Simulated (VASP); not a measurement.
Input of a VASP 6.6.1 run:

Contents of POSCAR:

```
H6C2O
1.0
    7.5290720000      0.0000000000      0.0000000000
    0.0000000000      7.5290720000      0.0000000000
    0.0000000000      0.0000000000      7.5290720000
C O H
8 4 24
Direct
    0.4051495324      0.2562068738      0.6779852816
    0.2350356060      0.1625034267      0.6073391249
    0.7361199362      0.7142580121      0.7158252704
    0.9062205807      0.7272343790      0.8306601398
    0.3298016010      0.8660695501      0.1168669924
    0.2422210865      0.6931000261      0.1777775535
    0.6924624974      0.2767671766      0.2015919093
    0.8165415339      0.1421157880      0.1144496958
    0.2202529077      0.0037853271      0.7162635714
    1.0490137430      0.6588062911      0.7305017139
    0.2465376875      0.5806027622      0.0236549737
    0.9974004764      0.1850161614      0.1684005678
    0.1479199561     -0.0985513221      0.6733631980
    0.1248892294      0.2559678005      0.6127049921
    0.2603508108      0.1391804993      0.4652764644
    0.4094926971      0.3856650594      0.6104736414
    0.3916153279      0.2875786020      0.8240856244
    0.5388047823      0.1951634943      0.6445150212
    1.1458517066      0.6500137069      0.8087583702
    0.9268738564      0.8605443008      0.8829773444
    0.8890073040      0.6367584212      0.9438879054
    0.6092649931      0.7403435643      0.7906950551
    0.7325072731      0.8015463260      0.6002731811
    0.7349112879      0.5802972797      0.6641455946
    0.2125494350      0.4577855013      0.0572182070
    0.3264678569      0.6456971058      0.2863832355
    0.1080345626      0.7084671258      0.2251671919
    0.3088959702      0.9683929175      0.2161222525
    0.4760878897      0.8367830723      0.1033195060
    0.2843245489      0.9033517012     -0.0179039329
    1.0707162848      0.1081142537      0.0950050684
    0.7804813130      0.0051533575      0.1443072931
    0.8222128836      0.1628221911     -0.0295388329
    0.5504662460      0.2641228560      0.1746164733
    0.7172331464      0.2682800749      0.3404005168
    0.7309134512      0.4089215776      0.1565930038
```

INCAR.step1

```
SYSTEM = H6C2O
PREC = Accurate
ENCUT = 580
ISMEAR = -1
SIGMA = 0.02
LREAL = Auto
LASPH = .True.
NELM = 120
NBANDS = 64
GGA = PE
ALGO = Normal
EDIFF = 1E-5
LWAVE = .True.
LCHARG = .False.
GGA_COMPAT = .False.
```

The input INCAR.step2:

```
SYSTEM = H6C2O
PREC = Accurate
ENCUT = 580
EDIFF = 1E-6
ISMEAR = -1
SIGMA = 0.02
LREAL = Auto
LASPH = .True.
NELM = 120
ALGO = Normal
ISIF = 2
LWAVE = .False.
LCHARG = .False.
METAGGA = R2SCAN
LMIXTAU = .True.
IVDW = 12
VDW_S6 = 1.0
VDW_S8 = 0.78981345
VDW_A1 = 0.49484001
VDW_A2 = 5.73083694
NBANDS = 64
ISTART = 1
GGA_COMPAT = .False.
```

The input KPOINTS:

```
Automatic mesh
0
Gamma
  1 1 1
  0 0 0
```

Potentials or basis: VASP PAW PBE potentials, release 64 (C, O, H).

Command:

```bash
$ cat potpaw_PBE.64/C/POTCAR potpaw_PBE.64/O/POTCAR potpaw_PBE.64/H/POTCAR > POTCAR
$ cp INCAR.step1 INCAR
$ mpirun -np 1 vasp_gam > vasp.out
$ cp INCAR.step2 INCAR
$ mpirun -np 1 vasp_gam > vasp.out
```

(1) Estimate the band gap on the k mesh.

(2) Predict the dispersion energy per atom.

(3) Predict the largest force.

(4) What does it give for the pressure?

Answers

(1) 5.51 eV.

(2) -0.016 eV.

(3) 2.241 eV/Å.

(4) -1.5 GPa.

Caveat: the k points lie up to 0.83 Å⁻¹ apart; the atoms stand as in a frame of molecular dynamics; the PAW data sets were made with another functional, which shifts forces and pressure a little.

The r2SCAN+D3(BJ) single point behind this (36 atoms in its input) needed 4.3 min of wall time on one MPI rank of Intel Xeon 8481C. The host was shared with other jobs.
